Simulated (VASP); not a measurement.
Input of a VASP 6.6.1 run:

INCAR

```
SYSTEM = Re
PREC = Accurate
ENCUT = 500
EDIFF = 1E-7
ISMEAR = 0
SIGMA = 0.1
LREAL = .FALSE.
LASPH = .TRUE.
NELM = 300
ALGO = All
ISIF = 3
LWAVE = .FALSE.
LCHARG = .FALSE.
GGA = PS
IBRION = 2
NSW = 80
EDIFFG = -0.02
GGA_COMPAT = .FALSE.
NELMIN = 4
ISEARCH = 1
KPAR = 4
```

Contents of KPOINTS:

```
regular mesh
0
G
  18 18 18
  0 0 0
```

POSCAR

```
Re
1.0
    0.0000000000      1.9450000000      1.9450000000
    1.9450000000      0.0000000000      1.9450000000
    1.9450000000      1.9450000000      0.0000000000
Re
1
Direct
    0.0000000000      0.0000000000      0.0000000000
```

Potentials or basis: VASP PAW PBE potentials, release 64 (Re).

Run with:

```sh
$ cat potpaw_PBE.64/Re/POTCAR > POTCAR
$ mpirun -np 4 vasp_std > vasp.out
```

**Question.** What does it give for the relaxed cell?

**Answer.** a = 2.744 Å, b = 2.744 Å, c = 2.744 Å, α = 60.00°, β = 60.00°, γ = 60.00°.

**Question.** Estimate the relaxed volume.

**Answer.** 14.61 Å³/atom.

The path:
| step | energy change (eV) | largest force (eV/Å) | pressure (GPa) | volume (Å³) |
| --- | --- | --- | --- | --- |
| 1 | 0.0000 | 0.0000 | -2.92 | 14.72 |
| 2 | 0.0175 | 0.0000 | 13.50 | 14.15 |
| 3 | -0.0010 | 0.0000 | -0.03 | 14.61 |

Caveat: the PAW data sets were made with another functional, which shifts forces and pressure a little.

The PBEsol cell relaxation behind this took 29 s on 4 MPI ranks of Intel Xeon Platinum 8259CL (Skylake/Cascade Lake). The host was shared with other jobs.
